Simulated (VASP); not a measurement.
# Bi2Te3 (R3m) in VASP: notebook, part 2 of 2

VASP 6.6.1. The steps go on from the part before.

**3. Single point, LDA**

This run uses another cell than the first one, of 31.82 Å³/atom.

The input, INCAR:

```
SYSTEM = Bi2Te3
  PREC = Accurate
  ENCUT = 520
  EDIFF = 1E-6
  ISMEAR = -1
  SIGMA = 0.1
  LREAL = .False.
  LASPH = .True.
  NELM = 100
  ALGO = Normal
  ISIF = 2
  LWAVE = .False.
  LCHARG = .False.
  GGA = CA
  NBANDS = 32
```

The input, KPOINTS:

```
regular mesh
0
Gamma
  5 5 5
  0 0 0
```

The input, POSCAR:

```
Bi2Te3
1.0
    2.1685183360      1.2519945768      9.7665971347
   -2.1685183360      1.2519945768      9.7665971347
    0.0000000000     -2.5039891536      9.7665971347
Bi Te
2 3
Direct
    0.1880000000      0.1880000000      0.1880000000
    0.5980000000      0.5980000000      0.5980000000
    0.3890000000      0.3890000000      0.3890000000
    0.8000000000      0.8000000000      0.8000000000
    0.0000000000      0.0000000000      0.0000000000
```

Potentials or basis: VASP PAW LDA potentials, release 64 (Bi_d, Te).

On the command line:

```bash
> cat potpaw_LDA.64/Bi_d/POTCAR potpaw_LDA.64/Te/POTCAR > POTCAR
> mpirun -np 1 vasp_std > vasp.out
```

OUTCAR:

```text
SYSTEM = Bi2Te3
   PREC = Accurate
   ENCUT = 520
   EDIFF = 1E-6
   ISMEAR = -1
   LREAL = .False.
   LASPH = .True.
   NELM = 100
   ISIF = 2
   GGA = CA

 ion  position               nearest neighbor table
   1  0.188  0.188  0.188-   4 2.97   4 2.97   4 2.97   2 3.36   2 3.36   2 3.36
   2  0.598  0.598  0.598-   5 3.21   5 3.21   5 3.21   1 3.36   1 3.36   1 3.36
   3  0.389  0.389  0.389-   5 2.99   5 2.99   5 2.99   4 3.38   4 3.38   4 3.38
   4  0.800  0.800  0.800-   1 2.97   1 2.97   1 2.97   3 3.38   3 3.38   3 3.38
   5  0.000  0.000  0.000-   3 2.99   3 2.99   3 2.99   2 3.21   2 3.21   2 3.21

  LATTYP: Found a trigonal (rhomboedric) cell.
 ALAT       =    10.0824789504
 COS(alpha) =     0.9074829993

  Lattice vectors:

 A1 = (   2.1685183360,   1.2519945768,   9.7665971347)
 A2 = (  -2.1685183360,   1.2519945768,   9.7665971347)
 A3 = (   0.0000000000,  -2.5039891536,   9.7665971347)

Analysis of symmetry for initial positions (statically):
=====================================================================
 Subroutine PRICEL returns:
 Original cell was already a primitive cell.

 Routine SETGRP: Setting up the symmetry group for a
 trigonal (rhombohedral) supercell.

 Subroutine GETGRP returns: Found  6 space group operations
 (whereof  6 operations were pure point group operations)
 out of a pool of 12 trial point group operations.

The static configuration has the point symmetry C_3v.

Analysis of symmetry for dynamics (positions and initial velocities):
=====================================================================
 Subroutine PRICEL returns:
 Original cell was already a primitive cell.

 Routine SETGRP: Setting up the symmetry group for a
 trigonal (rhombohedral) supercell.

 Subroutine GETGRP returns: Found  6 space group operations
 (whereof  6 operations were pure point group operations)
 out of a pool of 12 trial point group operations.

The dynamic configuration has the point symmetry C_3v.

 Subroutine INISYM returns: Found  6 space group operations
 (whereof  6 operations are pure point group operations),
 and found     1 'primitive' translations

----------------------------------------------------------------------------------------

                                     Primitive cell

  volume of cell :     159.0963

  direct lattice vectors                    reciprocal lattice vectors
     2.168518336  1.251994577  9.766597135     0.230572180  0.133120917  0.034129936
    -2.168518336  1.251994577  9.766597135    -0.230572180  0.133120917  0.034129936
     0.000000000 -2.503989154  9.766597135     0.000000000 -0.266241835  0.034129936

  length of vectors
    10.082478950 10.082478950 10.082478925     0.268420494  0.268420494  0.268420504

  position of ions in fractional coordinates (direct lattice)
     0.188000000  0.188000000  0.188000000
     0.598000000  0.598000000  0.598000000
     0.389000000  0.389000000  0.389000000
     0.800000000  0.800000000  0.800000000
     0.000000000  0.000000000  0.000000000

  ion indices of the primitive-cell ions
   primitive index   ion index
                 1           1
                 2           2
                 3           3
[... 25 lines left out ...]
 ===========================================

 Found     19 irreducible k-points:

 Following reciprocal coordinates:
            Coordinates               Weight
  0.000000  0.000000  0.000000      1.000000
  0.200000  0.000000  0.000000      6.000000
  0.400000  0.000000  0.000000      6.000000
  0.200000  0.200000  0.000000      6.000000
  0.400000  0.200000  0.000000     12.000000
 -0.400000  0.200000  0.000000     12.000000
[... 11 lines left out ...]
  0.400000  0.400000  0.400000      2.000000
 -0.400000  0.400000  0.400000      6.000000
   k-points           NKPTS =     19   k-points in BZ     NKDIM =     19   number of bands    NBANDS=     32
   number of dos      NEDOS =    301   number of ions     NIONS =      5
   total plane-waves  NPLWV = 512000
   dimension x,y,z NGX =    80 NGY =   80 NGZ =   80
   dimension x,y,z NGXF=   160 NGYF=  160 NGZF=  160
   ions per type =               2   3
   NGX,Y,Z   is equivalent  to a cutoff of  13.19, 13.19, 13.19 a.u.
   NGXF,Y,Z  is equivalent  to a cutoff of  26.38, 26.38, 26.38 a.u.
 SYSTEM =  Bi2Te3
   PREC   = accura    normal or accurate (medium, high low for compatibility)
   ISTART =      0    job   : 0-new  1-cont  2-samecut
   ICHARG =      2    charge: 1-file 2-atom 10-const
   ISPIN  =      1    spin polarized calculation?
   LNONCOLLINEAR =      F non collinear calculations
   LSORBIT =      F    spin-orbit coupling
   LASPH  =      T    aspherical Exc in radial PAW
   ENCUT  =  520.0 eV  38.22 Ry    6.18 a.u.  18.75 18.75 18.75*2*pi/ulx,y,z
   NELM   =    100;   NELMIN=  2; NELMDL= -5     # of ELM steps
   EDIFF  = 0.1E-05   stopping-criterion for ELM
   LREAL  =      F    real-space projection
   EDIFFG = 0.1E-04   stopping-criterion for IOM
   NSW    =      0    number of steps for IOM
   IBRION =     -1    ionic relax: 0-MD 1-quasi-New 2-CG
   NFREE  =      0    steps in history (QN), initial steepest desc. (CG)
   ISIF   =      2    stress and relaxation
   ISYM   =      2    0-nonsym 1-usesym 2-fastsym
   POTIM  = 0.5000    time-step for ionic-motion
   TEBEG  =    0.0;   TEEND  =   0.0 temperature during run
   PSTRESS=    0.0 pullay stress
   NELECT =      48.0000    total number of electrons
   NUPDOWN=      -1.0000    fix difference up-down
   EMIN   =  10.00;   EMAX   =-10.00  energy-range for DOS
   EFERMI =   0.00;   METHOD = LEGACY
   ISMEAR =    -1;   SIGMA  =   0.10  broadening in eV -4-tet -1-fermi 0-gaus
   EFERMI_NEDOS =   21; number of points for ismear=-14 and -15
   IALGO  =     38    algorithm
   IMIX   =      4    mixing-type and parameters
     AMIX     =   0.40;   BMIX     =  1.00
     AMIX_MAG =   1.60;   BMIX_MAG =  1.00
  volume/ion in A,a.u.               =      31.82       214.73
  Fermi-wavevector in a.u.,A,eV,Ry     =   1.097999  2.074917 16.403204  1.205601
  Thomas-Fermi vector in A             =   2.234369
   LORBIT       =      0    0 simple, 1 ext, 2 COOP (PROOUT), +10 PAW based schemes
   GGA     = CA    functional components
   LHFCALC =     F    Hartree Fock is set to
   AEXX    =    0.0000 exact exchange contribution
   IVDW    =     0    specifies the selected vdW correction
   LEPSILON=     F    determine dielectric tensor
   LRPA    =     F    only Hartree local field effects (RPA)
 non-spin polarized calculation
  energy-cutoff  :      520.00
  volume of cell :      159.10
 maximum number of plane-waves:      4307
 NGX is ok and might be reduce to    80

 number of electron      47.9999998 magnetization

 Free energy of the ion-electron system (eV)
  ---------------------------------------------------
  ext. energy  EPLUGINS =         0.00000000
  ---------------------------------------------------
  free energy    TOTEN  =       -20.26720917 eV

  energy without entropy =      -20.20824636  energy(sigma->0) =      -20.23772776

 E-fermi :   6.9660     XC(G=0):  -9.8753

 val. band max:        6.9038451371   @ k =   0.0000   0.0000   0.0000
 cond. band min:       7.0515231545   @ k =  -0.4000   0.4000   0.4000
 fundamental gap:      0.1476780174
 Fermi energy:         6.9660204135

 k-point     1 :       0.0000    0.0000    0.0000
  band No.  band energies     occupation
      1     -16.1964      2.00000
      2     -16.1964      2.00000
      3     -16.1579      2.00000
      4     -16.1579      2.00000
      5     -16.1512      2.00000
      6     -15.5430      2.00000
[... 654 lines left out ...]
     31      11.0523      0.00000
     32      11.4496      0.00000

------------------------ aborting loop because EDIFF is reached ----------------------------------------

  FORCE on cell =-STRESS in cart. coord.  units (eV):
  Direction    XX          YY          ZZ          XY          YZ          ZX
  --------------------------------------------------------------------------------------
  -------------------------------------------------------------------------------------
  Total        1.3849455      1.3849453      0.5751514      0.0000000      0.0000000      0.0000000
  in kB       13.9470767     13.9470752      5.7920550      0.0000000      0.0000000      0.0000000
  external PRESSURE =      11.2287356 kB  Pullay stress =       0.0000000 kB

 VOLUME and BASIS-vectors are now :
 -----------------------------------------------------------------------------
  energy-cutoff  :      520.00
  volume of cell :      159.10
      direct lattice vectors                 reciprocal lattice vectors
     2.168518336  1.251994577  9.766597135     0.230572180  0.133120917  0.034129936
    -2.168518336  1.251994577  9.766597135    -0.230572180  0.133120917  0.034129936
     0.000000000 -2.503989154  9.766597135     0.000000000 -0.266241835  0.034129936

 POSITION                                       TOTAL-FORCE (eV/Angst)
 -----------------------------------------------------------------------------------
      0.00000      0.00000      5.50836         0.000000     -0.000000      1.119551
      0.00000      0.00000     17.52128         0.000000      0.000000      0.425056
      0.00000      0.00000     11.39762         0.000000      0.000000      1.066327
      0.00000      0.00000     23.43983         0.000000      0.000000     -1.117581
      0.00000      0.00000      0.00000         0.000000     -0.000000     -1.493353
 -----------------------------------------------------------------------------------
    total drift:                                0.000000      0.000001      0.001882

  FREE ENERGIE OF THE ION-ELECTRON SYSTEM (eV)
  ---------------------------------------------------
  free  energy   TOTEN  =       -20.2672091703 eV

  energy  without entropy=      -20.2082463595  energy(sigma->0) =      -20.23772776
```

stdout:

```text
POSCAR found type information on POSCAR BiTe
 POSCAR found :  2 types and       5 ions
 scaLAPACK will be used
 LDA part: xc-table for (Slater(with rela. corr.)+CA(PZ))
 , standard interpolation
 POSCAR, INCAR and KPOINTS ok, starting setup
 FFT: planning ... GRIDC
 FFT: planning ... GRID_SOFT
 FFT: planning ... GRID
 WAVECAR not read
 entering main loop
```

Run time: 4.5 min. Hardware: 1 thread of Intel Xeon 6975P-C (Granite Rapids), shared host; peak memory 0.67 GiB.

Results:

```
Free energy            : -20.2672 eV
Pressure               : 1.1 GPa
Largest force          : 1.493 eV/Å
Band gap on the k mesh : zero (filled and empty bands touch)
```

Forces on the atoms (eV/Å):
```
Bi   0.000  0.000  1.120
Bi   0.000  0.000  0.425
Te   0.000  0.000  1.066
Te   0.000  0.000 -1.118
Te   0.000  0.000 -1.493
```

Levels at points of the mesh, in eV from the Fermi level:
| k point | band 21 | band 22 | band 23 | band 24 | band 25 | band 26 | band 27 | band 28 |
| --- | --- | --- | --- | --- | --- | --- | --- | --- |
| (0.00, 0.00, 0.00) | -2.25 | -0.52 | -0.52 | -0.46 | -0.06 | 0.23 | 0.23 | 2.20 |

Caveat: spin-orbit coupling is left out, which moves the levels of the heavy elements; forces of over 1 eV/Å act on the atoms, so gaps and moduli don't describe the material at rest.

**4. Single point, LDA**

This run uses another cell than the first one, of 32.72 Å³/atom.

The input, INCAR:

```
SYSTEM = Bi2Te3
ALGO     = Normal         ! electronic algorithm
EDIFF    = 1E-6           ! SCF threshold, eV
ENCUT    = 520            ! plane-wave cutoff, eV
ISIF     = 2              ! what is computed and relaxed
ISMEAR   = -1             ! smearing method
LASPH    = .True.         ! aspherical terms in the spheres
LCHARG   = .True.         ! write CHGCAR
LELF     = .True.         ! ELF
LREAL    = .False.        ! projectors in reciprocal space
LVHAR    = .True.       
LWAVE    = .False.        ! write WAVECAR
NBANDS   = 32             ! bands
NELM     = 100            ! most SCF steps
PREC     = Accurate       ! precision mode
SIGMA    = 0.1            ! smearing width, eV
```

The input, KPOINTS:

```
k-points
0
Gamma
  5 5 5
  0 0 0
```

Edit POSCAR of step 3 so:

```diff
@@ -2,5 +2,5 @@
 1.0
-    2.1685183360      1.2519945768      9.7665971347
-   -2.1685183360      1.2519945768      9.7665971347
-    0.0000000000     -2.5039891536      9.7665971347
+    2.1886917581      1.2636417068      9.8574544185
+   -2.1886917581      1.2636417068      9.8574544185
+    0.0000000000     -2.5272834136      9.8574544185
 Bi Te
```

On the command line:

```bash
> cat potpaw_LDA.64/Bi_d/POTCAR potpaw_LDA.64/Te/POTCAR > POTCAR
> mpirun -np 1 vasp_std > vasp.out
```

It took 4 min on 1 thread of Intel Xeon 6975P-C (Granite Rapids), shared host; peak memory 0.67 GiB.

The run converged. Its results:

- Free energy: -20.2769 eV
- Pressure: -0.5 GPa
- Largest force: 1.389 eV/Å
- Band gap on the k mesh: zero (bands 24 and 25 overlap by 0.01 eV)

Forces on the atoms (eV/Å):
```
Bi   0.000  0.000  0.962
Bi   0.000  0.000  0.450
Te   0.000  0.000  0.914
Te   0.000  0.000 -0.936
Te   0.000  0.000 -1.389
```

Stress tensor (GPa, compression positive):
```
-0.18  0.00  0.00
 0.00 -0.18  0.00
 0.00  0.00 -1.07
```

Levels at points of the mesh, in eV from the Fermi level:
```tsv
k point	band 21	band 22	band 23	band 24	band 25	band 26	band 27	band 28
(0.00, 0.00, 0.00)	-2.18	-0.48	-0.48	-0.48	-0.08	0.26	0.26	2.16
```

Caveat: spin-orbit coupling is left out, which moves the levels of the heavy elements; forces of over 1 eV/Å act on the atoms, so gaps and moduli don't describe the material at rest.

**5. Single point, LDA**

This run uses another cell than the first one, of 33.61 Å³/atom.

The input, INCAR:

```
SYSTEM = Bi2Te3
ALGO = Normal
EDIFF = 1E-6
ENCUT = 520
ISIF = 2
ISMEAR = -1
LASPH = .True.
LCHARG = .True.
LELF = .True.
LREAL = .False.
LVHAR = .True.
LWAVE = .False.
NBANDS = 32
NELM = 80
PREC = Accurate
SIGMA = 0.1
```

KPOINTS is that of step 4.

Edit POSCAR of step 4 so:

```diff
@@ -2,5 +2,5 @@
 1.0
-    2.1886917581      1.2636417068      9.8574544185
-   -2.1886917581      1.2636417068      9.8574544185
-    0.0000000000     -2.5272834136      9.8574544185
+    2.2085000000      1.2750780000      9.9466670000
+   -2.2085000000      1.2750780000      9.9466670000
+    0.0000000000     -2.5501560000      9.9466670000
 Bi Te
```

On the command line:

```bash
> cat potpaw_LDA.64/Bi_d/POTCAR potpaw_LDA.64/Te/POTCAR > POTCAR
> mpirun -np 1 vasp_std > vasp.out
```

Wall time 3.8 min (1 thread of Intel Xeon 6975P-C (Granite Rapids), shared host); peak memory 0.67 GiB.

The run converged. Its results:

* Free energy: -20.2456 eV
* Pressure: -1.8 GPa
* Largest force: 1.293 eV/Å
* Band gap on the k mesh: zero (bands 24 and 25 overlap by 0.02 eV)

Forces in eV/Å, atoms in the order of the input:
```
Bi   0.000  0.000  0.817
Bi   0.000  0.000  0.470
Te   0.000  0.000  0.774
Te   0.000  0.000 -0.769
Te   0.000  0.000 -1.293
```

Stress tensor (GPa, compression positive):
```
-1.49  0.00  0.00
 0.00 -1.49  0.00
 0.00  0.00 -2.44
```

Levels at points of the mesh, in eV from the Fermi level:
```
           k point  band 21  band 22  band 23  band 24  band 25  band 26  band 27  band 28
(0.00, 0.00, 0.00)    -2.11    -0.49    -0.44    -0.44    -0.10     0.28     0.28     2.11
```

Caveat: spin-orbit coupling is left out, which moves the levels of the heavy elements; forces of over 1 eV/Å act on the atoms, so gaps and moduli don't describe the material at rest.

**6. Summary**

```tsv
cell	gap on the mesh (eV)	pressure (GPa)	largest force (eV/Å)
a = 9.987 Å, angles 24.8°, 5 atoms	0.01	3.0	1.60
a = 10.082 Å, angles 24.8°, 5 atoms	none	1.1	1.49
a = 10.176 Å, angles 24.8°, 5 atoms	none	-0.5	1.39
a = 10.268 Å, angles 24.8°, 5 atoms	none	-1.8	1.29
```

Alike in all rows: task single point; level LDA; potentials or basis VASP PAW LDA potentials, release 64 (Bi_d, Te); no spin polarisation; k mesh 5 × 5 × 5; cutoff (eV) 520; smearing fermi-dirac 0.1 eV.

Caveats: spin-orbit coupling is left out, which moves the levels of the heavy elements; forces of over 1 eV/Å act on the atoms, so gaps and moduli don't describe the material at rest; the smearing spreads over this small gap (at least some runs).

Absolute energies hang on the potentials; compare differences alone.

The gap in the log of VASP goes by the Fermi energy; the results here count the filled bands.